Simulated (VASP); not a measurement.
# SnTe (Fm-3m) in VASP: further runs, part 2 of 2

VASP 6.6.1. The steps go on from the part before.

## (3) Elastic constants, PBE

Input file INCAR:

```
PREC = Accurate
ENCUT = 600
EDIFF = 1E-8
ISMEAR = -1
SIGMA = 0.05
LREAL = F
LASPH = T
NELM = 80
ALGO = Normal
ISIF = 3
LWAVE = F
LCHARG = F
GGA = PE
NBANDS = 17
IBRION = 6
NFREE = 2
POTIM = 0.015
NSW = 1
```

Input file KPOINTS:

```
regular mesh
0
Gamma
  5 5 5
```

Input file POSCAR:

```
SnTe
1.0
    0.0000000000      3.1508500000      3.1508500000
    3.1508500000      0.0000000000      3.1508500000
    3.1508500000      3.1508500000      0.0000000000
Te Sn
1 1
Direct
    0.5000000000      0.5000000000      0.5000000000
    0.0000000000      0.0000000000      0.0000000000
```

Potentials or basis: VASP PAW PBE potentials, release 64 (Te, Sn_d).

The run is started by

```sh
$ cat potpaw_PBE.64/Te/POTCAR potpaw_PBE.64/Sn_d/POTCAR > POTCAR
$ mpirun -np 1 vasp_std > vasp.out
```

OUTCAR:

```text
PREC = Accurate
   ENCUT = 600
   EDIFF = 1E-8
   ISMEAR = -1
   LREAL = F
   LASPH = T
   NELM = 80
   ISIF = 3
   GGA = PE
   IBRION = 6
   NFREE = 2
   POTIM = 0.015
   NSW = 1

 ion  position               nearest neighbor table
   1  0.500  0.500  0.500-   2 3.15   2 3.15   2 3.15   2 3.15   2 3.15   2 3.15
   2  0.000  0.000  0.000-   1 3.15   1 3.15   1 3.15   1 3.15   1 3.15   1 3.15

  LATTYP: Found a face centered cubic cell.
 ALAT       =     6.3017000000

  Lattice vectors:

 A1 = (   0.0000000000,   3.1508500000,   3.1508500000)
 A2 = (   3.1508500000,   0.0000000000,   3.1508500000)
 A3 = (   3.1508500000,   3.1508500000,   0.0000000000)

Analysis of symmetry for initial positions (statically):
=====================================================================
 Subroutine PRICEL returns:
 Original cell was already a primitive cell.

 Routine SETGRP: Setting up the symmetry group for a
 face centered cubic supercell.

 Subroutine GETGRP returns: Found 48 space group operations
 (whereof 48 operations were pure point group operations)
 out of a pool of 48 trial point group operations.

The static configuration has the point symmetry O_h .

Analysis of symmetry for dynamics (positions and initial velocities):
=====================================================================
 Subroutine PRICEL returns:
 Original cell was already a primitive cell.

 Routine SETGRP: Setting up the symmetry group for a
 face centered cubic supercell.

 Subroutine GETGRP returns: Found 48 space group operations
 (whereof 48 operations were pure point group operations)
 out of a pool of 48 trial point group operations.

The dynamic configuration has the point symmetry O_h .

 Subroutine INISYM returns: Found 48 space group operations
 (whereof 48 operations are pure point group operations),
 and found     1 'primitive' translations

----------------------------------------------------------------------------------------

                                     Primitive cell

  volume of cell :      62.5624

  direct lattice vectors                    reciprocal lattice vectors
     0.000000000  3.150850000  3.150850000    -0.158687338  0.158687338  0.158687338
     3.150850000  0.000000000  3.150850000     0.158687338 -0.158687338  0.158687338
     3.150850000  3.150850000  0.000000000     0.158687338  0.158687338 -0.158687338

  length of vectors
     4.455974803  4.455974803  4.455974803     0.274854533  0.274854533  0.274854533

  position of ions in fractional coordinates (direct lattice)
     0.500000000  0.500000000  0.500000000
     0.000000000  0.000000000  0.000000000

[... 112 lines left out ...]

  FORCE on cell =-STRESS in cart. coord.  units (eV):
  Direction    XX          YY          ZZ          XY          YZ          ZX
  --------------------------------------------------------------------------------------
  -------------------------------------------------------------------------------------
  Total        0.8710756      0.8710756      0.8710756      0.0000000     -0.0000000     -0.0000000
  in kB       22.3076200     22.3076200     22.3076200      0.0000000     -0.0000000     -0.0000000
  external PRESSURE =      22.3076200 kB  Pullay stress =       0.0000000 kB
[... 89 lines left out ...]
  FREE ENERGIE OF THE ION-ELECTRON SYSTEM (eV)
  ---------------------------------------------------
  free  energy   TOTEN  =        -7.5278843257 eV

  energy  without entropy=       -7.5278102898  energy(sigma->0) =       -7.52784731

[... ionic steps 4 to 14 ...]

--------------------------------------- Ionic step       15  -------------------------------------------

 number of electron      19.9999998 magnetization

------------------------ aborting loop because EDIFF is reached ----------------------------------------
[... 67 lines left out ...]
--------------------------------------- Ionic step       17  -------------------------------------------

 number of electron      19.9999999 magnetization

 Free energy of the ion-electron system (eV)
  ---------------------------------------------------
  ext. energy  EPLUGINS =         0.00000000
  ---------------------------------------------------
  free energy    TOTEN  =        -7.54758370 eV

  energy without entropy =       -7.54754217  energy(sigma->0) =       -7.54756294

 E-fermi :   7.0580     XC(G=0):  -9.5007

 val. band max:        6.6140477234   @ k =   0.0000  -0.2000   0.2000
 cond. band min:       7.5328188866   @ k =   0.4000   0.0000   0.0000
 fundamental gap:      0.9187711632
 Fermi energy:         7.0580174370

 k-point     1 :       0.0000    0.0000    0.0000
  band No.  band energies     occupation
      1     -14.9594      2.00000
      2     -14.9594      2.00000
      3     -14.9530      2.00000
      4     -14.9529      2.00000
      5     -14.9529      2.00000
      6      -5.8541      2.00000
[... 378 lines left out ...]
  FREE ENERGIE OF THE ION-ELECTRON SYSTEM (eV)
  ---------------------------------------------------
  free  energy   TOTEN  =        -7.5475837028 eV

  energy  without entropy=       -7.5475421675  energy(sigma->0) =       -7.54756294

 INTERNAL STRAIN TENSORS FROM STRAINED CELLS
 ============================================

 INTERNAL STRAIN TENSOR FOR ION    1 for displacements in x,y,z  (eV/Angst):
          X           Y           Z          XY          YZ          ZX
  --------------------------------------------------------------------------------
  x     0.00000     0.00000     0.00000    -0.00000    -0.00000    -0.00000
  y    -0.00000     0.00000     0.00000     0.00000    -0.00000    -0.00000
  z     0.00000     0.00000    -0.00000     0.00000     0.00000    -0.00000

 INTERNAL STRAIN TENSORS FROM DISPLACED ATOMS
 ============================================

 INTERNAL STRAIN TENSOR FOR ION    1 for displacements in x,y,z  (eV/Angst):
          X           Y           Z          XY          YZ          ZX
  --------------------------------------------------------------------------------
  x     0.00000     0.00000     0.00000     0.00000     0.00000     0.00000
  y     0.00000     0.00000     0.00000     0.00000     0.00000     0.00000
  z     0.00000     0.00000     0.00000     0.00000     0.00000     0.00000

 INTERNAL STRAIN TENSOR FOR ION    2 for displacements in x,y,z  (eV/Angst):
          X           Y           Z          XY          YZ          ZX
  --------------------------------------------------------------------------------
  x     0.00000     0.00000     0.00000     0.00000     0.00000     0.00000
  y     0.00000     0.00000     0.00000     0.00000     0.00000     0.00000
  z     0.00000     0.00000     0.00000     0.00000     0.00000     0.00000

 Eigenvectors and eigenvalues of the dynamical matrix
 ----------------------------------------------------

   1 f  =    0.000833 THz     0.005231 2PiTHz    0.027770 cm-1     0.003443 meV
             X         Y         Z           dx          dy          dz
      3.150850  3.150850  3.150850    -0.706952    0.138153    0.016767
      0.000000  0.000000  0.000000    -0.680377    0.132959    0.016137
[... 21 lines left out ...]
   6 f/i=    0.754610 THz     4.741356 2PiTHz   25.171089 cm-1     3.120816 meV
             X         Y         Z           dx          dy          dz
      3.150850  3.150850  3.150850     0.304806    0.378790    0.494432
      0.000000  0.000000  0.000000    -0.316712   -0.393585   -0.513744

--------------------------------------------------------------------------------------------------------

 ELASTIC MODULI CONTR FROM IONIC RELAXATION (kBar)
 Direction    XX          YY          ZZ          XY          YZ          ZX
 --------------------------------------------------------------------------------
 XX           0.0000      0.0000      0.0000      0.0000      0.0000      0.0000
 YY           0.0000      0.0000      0.0000      0.0000      0.0000      0.0000
 ZZ           0.0000      0.0000      0.0000      0.0000      0.0000      0.0000
 XY           0.0000      0.0000      0.0000      0.0000      0.0000      0.0000
 YZ           0.0000      0.0000      0.0000      0.0000      0.0000      0.0000
 ZX           0.0000      0.0000      0.0000      0.0000      0.0000      0.0000
 --------------------------------------------------------------------------------

 TOTAL ELASTIC MODULI (kBar)
 Direction    XX          YY          ZZ          XY          YZ          ZX
 --------------------------------------------------------------------------------
 XX        1402.7259      5.7461      5.7461      0.0000     -0.0000      0.0000
 YY           5.7461   1402.7259      5.7461      0.0000      0.0000      0.0000
 ZZ           5.7461      5.7461   1402.7259      0.0000      0.0000      0.0000
 XY           0.0000      0.0000      0.0000    160.5474     -0.0000      0.0000
 YZ          -0.0000      0.0000      0.0000     -0.0000    160.5474      0.0000
 ZX           0.0000      0.0000      0.0000      0.0000      0.0000    160.5474
 --------------------------------------------------------------------------------
```

OSZICAR:

```text
N       E                     dE             d eps       ncg     rms          rms(c)
DAV:   1     0.131146740737E+03    0.13115E+03   -0.10062E+04   340   0.145E+03
DAV:   2     0.457890075184E+01   -0.12657E+03   -0.12308E+03   357   0.360E+02
DAV:   3    -0.723445245906E+01   -0.11813E+02   -0.11529E+02   413   0.940E+01
[... 203 lines left out ...]
DAV:   4    -0.754758180347E+01   -0.11403E-04   -0.51998E-05   945   0.694E-02    0.231E-02
DAV:   5    -0.754758377112E+01   -0.19676E-05   -0.22903E-06   717   0.107E-02    0.340E-03
DAV:   6    -0.754758374870E+01    0.22425E-07   -0.11071E-07   786   0.275E-03    0.187E-03
DAV:   7    -0.754758370169E+01    0.47007E-07   -0.27352E-08   694   0.172E-03    0.487E-04
DAV:   8    -0.754758370279E+01   -0.11023E-08   -0.20228E-09   328   0.321E-04
  17 F= -.75475837E+01 E0= -.75475629E+01  d E =-.415353E-04
```

Wall time 9.2 min (1 thread of Intel Xeon 8259CL, shared host); peak memory 0.26 GiB.

Results:

```yaml
Elastic_constants_C11_C12_C44: 143, 3, 16 GPa
Voigt_bulk_modulus: 49 GPa
Highest_phonon_frequency_at_Γ_LO-TO_splitting_left_out: 0 cm⁻¹
Most_unstable_mode: 25i cm⁻¹
```

Phonon frequencies in cm⁻¹ (negative: imaginary):
```tsv
q point	frequencies
(0.000, 0.000, 0.000)	-25 -25 -25 0 0 0
```

Elastic tensor in Voigt notation (GPa, in the Cartesian axes of the cell as first typed):
```
143   3   3   0   0   0
  3 143   3   0   0   0
  3   3 143   0   0   0
  0   0   0  16   0   0
  0   0   0   0  16   0
  0   0   0   0   0  16
```

Clamped-ion elastic tensor (GPa):
```
143   3   3   0   0   0
  3 143   3   0   0   0
  3   3 143   0   0   0
  0   0   0  16   0   0
  0   0   0   0  16   0
  0   0   0   0   0  16
```

Pressure term: the cell is under a pressure of 2.2 GPa, the mean of the first three numbers on OUTCAR's first "in kB" line. With IBRION = 6, VASP's tables follow a convention in which the nine constants of the upper-left block (C11, C12, …, C33) lack the cell's pressure, while stability, moduli and sound speeds follow from the slopes of stress against strain, which include it. So 2.2 GPa was added to those nine, and the others, such as C44, are unchanged. That makes C11 143 GPa in place of 140, and the Voigt bulk modulus 49 GPa in place of 47. The table in the OUTCAR excerpt is as VASP printed it.

Caveat: the cell is under stress, which shifts elastic constants; some modes are imaginary; this odd mesh misses L, so gap, dielectric constants and Born charges aren't listed; spin-orbit coupling is left out, which moves the levels of the heavy elements.
